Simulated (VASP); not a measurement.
Input of a VASP 6.6.1 run:

File INCAR:

```
SYSTEM = WS2
ALGO = Normal ; DIPOL = 0.5 0.5 0.500
EDIFF = 1E-6 ; ENCUT = 400
GGA = PE ; GGA_COMPAT = .False.
IDIPOL = 3 ; ISIF = 2
ISMEAR = 0 ; IVDW = 12
LASPH = .True. ; LCHARG = .False.
LDIPOL = .True. ; LREAL = .False.
LWAVE = .False. ; NBANDS = 20
NELM = 120 ; NELMDL = -8
PREC = Accurate ; SIGMA = 0.02
```

KPOINTS

```
k-points
0
Gamma
  12 12 1
  0 0 0
```

Contents of POSCAR:

```
WS2
1.0
    2.9700000000      0.0000000000      0.0000000000
   -1.4850000000      2.5720954492      0.0000000000
    0.0000000000      0.0000000000     32.0000000000
W S
1 2
Direct
    0.0000000000      0.0000000000      0.5000000000
    0.3333333333      0.6666666667      0.5518125000
    0.3333333333      0.6666666667      0.4481875000
```

Potentials or basis: VASP PAW PBE potentials, release 64 (W_sv, S).

Run with:

```console
$ cat potpaw_PBE.64/W_sv/POTCAR potpaw_PBE.64/S/POTCAR > POTCAR
$ mpirun -np 1 vasp_std > vasp.out
```

Task: Estimate the dispersion energy per atom.

Result: -0.346 eV.

Task: What does it give for the band gap on the k mesh?

Result: 1.56 eV (least direct gap 2.38 eV).

Forces on the atoms (eV/Å):
```
W    0.000  0.000  0.000
S    0.000  0.000 -0.191
S    0.000  0.000  0.191
```

Caveat: spin-orbit coupling is left out, which moves the levels of the heavy elements.

The PBE+D3(BJ) single point behind this (3 atoms in its input) needed 1.8 min of wall time on one MPI rank of Intel Xeon 8481C. The host was shared with other jobs.
